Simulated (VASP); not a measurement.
A run of VASP 6.6.1:

File INCAR:

```
  PREC = Accurate
  ENCUT = 520
  EDIFF = 1E-7
  ISMEAR = 0
  SIGMA = 0.1
  LREAL = F
  LASPH = T
  NELM = 60
  ALGO = Fast
  ISIF = 2
  LWAVE = F
  LCHARG = F
  GGA = PE
  NBANDS = 24
```

KPOINTS

```
regular mesh
0
Gamma
  4 4 2
```

The input POSCAR:

```
GaSb4
1.0
    4.5053529400      0.0000000000      0.0000000000
    0.0000000000      4.5053529400      0.0000000000
    0.0000000000      0.0000000000      7.8311105700
Ga Sb
1 4
Direct
    0.5000000000      0.5000000000      0.0000000000
    0.0000000000      0.5000000000      0.7268193900
    0.5000000000      0.0000000000      0.7268193900
    0.0000000000      0.5000000000      0.2731806100
    0.5000000000      0.0000000000      0.2731806100
```

Potentials or basis: VASP PAW PBE potentials, release 64 (Ga_d, Sb).

Command:

```console
$ cat potpaw_PBE.64/Ga_d/POTCAR potpaw_PBE.64/Sb/POTCAR > POTCAR
$ mpirun -np 1 vasp_std > vasp.out
```

Hardware: 1 thread of Oxide Virtual Turin-like Processor (shared host).

Problem. Estimate the wall time of this run.

Solution. It took 80 s on 1 thread of Oxide Virtual Turin-like Processor (shared host), peak memory 0.24 GiB. Counts: scf iterations 16, k points 12.
